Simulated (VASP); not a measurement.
The system is Mg3S2O.

```xyz
12
Lattice="3.4193 -0.0465 0.0182 -0.0465 3.3768 0.0123 0.1089 0.0735 20.4973" Properties=species:S:1:pos:R:3 pbc="T T T"
Mg    1.6994   -0.2502    6.4468
Mg    1.6569    0.1717   16.4252
Mg    3.2234    1.6544    4.0242
Mg    0.3959    1.4533   14.3637
Mg    1.7644    1.6483   -0.2540
Mg    1.9431    1.9528   10.1849
S     1.9402    0.0745    3.5025
S     1.7395    0.0174   13.9330
S     3.3602    1.6842    6.6494
S     3.2164    1.6023   16.7510
O    -0.2314    0.0299    0.0667
O     0.2132    0.1798   10.5389
```

```yaml
Program: VASP 6.6.1
Task: relaxation of cell and atoms
Functional: PBE
Potentials_or_basis: VASP PAW PBE potentials, release 64 (Mg, S, O)
Cutoff: 600 eV
k_mesh: 4 × 4 × 1
Occupations: gaussian, width 0.1 eV
Spin: no spin polarisation
```

At the start: pressure 4.5 GPa; volume 19.72 Å³/atom.

Problem. Where does the relaxation end?

Solution. Over 75 steps the energy falls by 708.3 meV/atom and the volume is 16.06 Å³/atom (-18.5 %); space group P1 (No. 1, to 0.1 Å) before, Ama2 (No. 40, to 0.1 Å).

The path:
```tsv
step	energy change (eV)	largest force (eV/Å)	pressure (GPa)	volume (Å³)
1	0.0000	5.7731	4.45	236.61
3	-2.2656	1.1868	-4.34	251.78
5	-3.0958	0.6789	1.31	231.59
7	-3.3443	0.5229	0.23	234.69
9	-3.4836	0.5900	-1.04	239.11
11	-3.5921	0.7918	1.08	235.02
13	-3.7627	0.5898	1.49	236.55
15	-3.7738	0.6646	1.72	236.96
17	-3.8855	0.3338	-0.56	245.46
19	-3.9478	0.5074	0.14	243.78
21	-3.9697	0.3423	-0.14	243.85
23	-4.0034	0.2786	-0.78	242.23
25	-4.0543	0.3773	-0.20	237.13
27	-4.1574	1.0413	3.55	214.24
29	-4.1781	1.0482	3.72	212.90
31	-4.2588	1.2257	4.70	206.83
33	-4.3627	1.6705	6.70	197.17
35	-4.4364	2.5025	7.13	194.35
37	-5.1304	1.9910	2.75	200.58
39	-5.6905	1.3244	-3.47	213.66
41	-6.5036	1.2169	-1.60	206.34
43	-6.6156	2.0163	-0.54	203.76
45	-7.0118	1.5202	0.25	200.16
47	-7.4016	0.7598	-0.21	198.30
49	-7.6119	0.6685	-0.29	196.88
51	-7.8108	0.6829	0.51	194.31
53	-8.0152	0.9268	-1.20	197.03
55	-8.1997	0.7257	-0.87	194.99
57	-8.3516	0.4821	1.60	189.17
59	-8.4276	0.3934	-0.64	193.78
61	-8.4567	0.1554	0.22	191.91
63	-8.4719	0.1715	-0.43	193.41
65	-8.4812	0.1516	0.31	191.86
67	-8.4912	0.1208	-0.22	193.02
69	-8.4966	0.0726	0.14	192.28
71	-8.4976	0.0437	-0.10	192.78
73	-8.4985	0.0433	0.10	192.37
75	-8.4994	0.0199	-0.06	192.77
```

Final structure:
```yaml
crystal:
  lattice:
    - [3.69290, 0.00647, 0.33336]
    - [0.03996, 3.68501, -0.38676]
    - [2.38346, -2.20015, 14.61421]
  atoms:
    - { symbol: Mg, position: [0.30216, 0.01919, 0.35347] }
    - { symbol: Mg, position: [0.31372, 0.01084, 0.85411] }
    - { symbol: Mg, position: [0.01938, 0.30185, 0.14644] }
    - { symbol: Mg, position: [0.01076, 0.31457, 0.64618] }
    - { symbol: Mg, position: [0.86072, 0.65560, 0.00004] }
    - { symbol: Mg, position: [0.65707, 0.86197, 0.49979] }
    - { symbol: S, position: [0.47947, 0.81621, 0.16273] }
    - { symbol: S, position: [0.49278, 0.80784, 0.66288] }
    - { symbol: S, position: [0.81639, 0.47836, 0.33707] }
    - { symbol: S, position: [0.80572, 0.49249, 0.83720] }
    - { symbol: O, position: [0.08591, 0.15497, 0.00023] }
    - { symbol: O, position: [0.15592, 0.08612, 0.49986] }
```

Caveat: the k points lie up to 0.45 Å⁻¹ apart in the final cell; the volume moved by over 15 % at a fixed basis, so the end points are rough.

The PBE cell relaxation behind this (12 atoms in its input) took 64 min on one MPI rank of Intel Xeon 6975P-C (Granite Rapids). Command: `mpirun -np 1 vasp_std > vasp.out`. The host was shared, so the time is rough.
